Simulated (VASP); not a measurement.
The system is InSb2As3.

```
CELL_PARAMETERS angstrom
3.90553 0.00000 0.00000
0.00000 3.90553 0.00000
0.00000 0.00000 10.75930
ATOMIC_POSITIONS crystal
In 0.00000 0.00000 0.00000
Sb 0.00000 0.00000 0.28074
Sb 0.00000 0.00000 0.71926
As 0.50000 0.00000 0.50000
As 0.00000 0.50000 0.50000
As 0.50000 0.50000 0.00000
```

The cell was generated, and may not be a known phase.

| Property | Result |
| --- | --- |
| Program | VASP 6.6.1 |
| Task | relaxation of cell and atoms |
| Functional | PBE |
| Potentials or basis | VASP PAW PBE potentials, release 64 (In_d, Sb, As) |
| Cutoff | 600 eV |
| k mesh | 10 × 10 × 4 |
| Occupations | gaussian, width 0.1 eV |
| Spin | no spin polarisation |

At the start: pressure 0.1 GPa; volume 27.35 Å³/atom.

Q: Where does the relaxation end?

A: Over 8 steps the energy falls by 7.3 meV/atom and the volume is 27.73 Å³/atom (+1.4 %); space group P4/mmm (No. 123, to 0.1 Å) before and after.

Step by step:
```
step  energy change (eV)  largest force (eV/Å)  pressure (GPa)  volume (Å³)
   1              0.0000                0.3411            0.05       164.11
   2             -0.0208                0.2742            0.13       164.33
   3             -0.0393                0.0721            0.38       164.72
   4             -0.0417                0.0729           -0.25       167.00
   5             -0.0419                0.0719           -0.11       166.46
   6             -0.0432                0.0273           -0.03       166.40
   7             -0.0435                0.0090            0.03       166.36
   8             -0.0435                0.0074            0.03       166.36
```

Final structure:
```
In Sb As
1.0
     3.96518    0.00000    0.00000
     0.00000    3.96518    0.00000
     0.00000    0.00000   10.58073
In Sb As
1 2 3
Direct
  0.00000 0.00000 0.00000
  0.00000 0.00000 0.28744
  0.00000 0.00000 0.71256
  0.50000 0.00000 0.50000
  0.00000 0.50000 0.50000
  0.50000 0.50000 0.00000
```

Cost: the PBE cell relaxation behind this (6 atoms in its input) took 37 min of wall time on one MPI rank of Intel Xeon 8259CL. Launch command: `mpirun -np 1 vasp_std > vasp.out`. The host was shared, so the time is rough.
